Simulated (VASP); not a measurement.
Here is a VASP 6.6.1 calculation.

Contents of INCAR:

```
SYSTEM = CoSi
PREC = Accurate ; ENCUT = 600
EDIFF = 1E-6 ; ISMEAR = 0
SIGMA = 0.1 ; LREAL = .False.
LASPH = .True. ; NELM = 120
ALGO = Normal ; ISIF = 2
LWAVE = .False. ; LCHARG = .True.
LELF = .True. ; LVHAR = .True.
NBANDS = 36 ; GGA_COMPAT = .False.
```

The input KPOINTS:

```
regular mesh
0
Gamma
  8 8 8
  0 0 0
```

POSCAR

```
CoSi
1.0
    4.3505924368      0.0000000000      0.0000000000
    0.0000000000      4.3505924368      0.0000000000
    0.0000000000      0.0000000000      4.3505924368
Co Si
4 4
Direct
    0.8543527315      0.6456472685      0.3543527315
    0.6456472685      0.3543527315      0.8543527315
    0.3543527315      0.8543527315      0.6456472685
    0.1456472685      0.1456472685      0.1456472685
    0.1569027797      0.3430972203      0.6569027797
    0.3430972203      0.6569027797      0.1569027797
    0.6569027797      0.1569027797      0.3430972203
    0.8430972203      0.8430972203      0.8430972203
```

Potentials or basis: VASP PAW LDA potentials, release 64 (Co, Si).

Run with:

```sh
$ cat potpaw_LDA.64/Co/POTCAR potpaw_LDA.64/Si/POTCAR > POTCAR
$ mpirun -np 1 vasp_std > vasp.out
```

(1) Estimate the largest force.

(2) Estimate the pressure.

(3) Estimate the band gap on the k mesh.

## Answers

(1) 0.012 eV/Å.

(2) 0.3 GPa.

(3) zero (bands 26 and 27 overlap by 0.24 eV).

Run time: the LDA single point behind this (8 atoms in its input) took 4.1 min on one MPI rank of Intel Xeon 8259CL. The host was shared with other jobs.
